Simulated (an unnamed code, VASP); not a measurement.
**One calculation of CsI, two programs**

```xyz
2
Lattice="-0.0975 3.8928 3.8928 3.8928 -0.0975 3.8928 3.7953 3.7953 0.0000" Properties=species:S:1:pos:R:3 pbc="T T T"
Cs    0.0000    0.0000    0.0000
I     3.7953    3.7953    3.8928
```

Change from the starting cell: shear_xy strain -5.0%.

Alike in both runs: task single point; functional PBE; k mesh 6 × 6 × 6; occupations fermi-dirac, width 0.02 eV; no spin polarisation.

|  | VASP | unnamed code |
| --- | --- | --- |
| version | VASP 6.6.1 | unnamed code |
| potentials or method | VASP PAW PBE potentials, release 64 (Cs_sv, I) | plane waves, PAW |
| plane-wave cutoff (eV) | 500 | 420 |
| valence electrons in the cell | 16 | 26 |

VASP gave:

```
gap on the k mesh at the Fermi level (eV)                     : 3.87
pressure (GPa)                                                : 0.3
traceless stress, the component that is largest in VASP (GPa) : 0.11
```

**Question.** Which values does the unnamed code return?

**Answer.** gap on the k mesh at the Fermi level (eV): 3.89; pressure (GPa): 0.2; traceless stress, the component that is largest in VASP (GPa): 0.11.

The functional is the same, so the differences come from potentials, cutoffs and numerics. VASP's potentials hold 16 valence electrons a cell and the unnamed code's 26, so a difference there can come from the potentials and not from the codes.

Spin-orbit coupling is off throughout.

How long it took:

|  | VASP | unnamed code |
| --- | --- | --- |
| wall time | not given | 3.8 s |
| run on | 1 core | 4 threads |
| processor | Intel Xeon 8259CL | Arm Neoverse N1 |
| launch command | `mpirun -np 1 vasp_std > vasp.out` | `dft run input.yaml --threads 4 --pin off --max-ram 3686MiB --backend cpu --events-out ev --progress --plain --runs-dir out` |

Each time is that of a single run on a host shared with other jobs, which can slow it. A time includes anything else that the run computed. The unnamed code was a development build. These times show the scale of the cost.
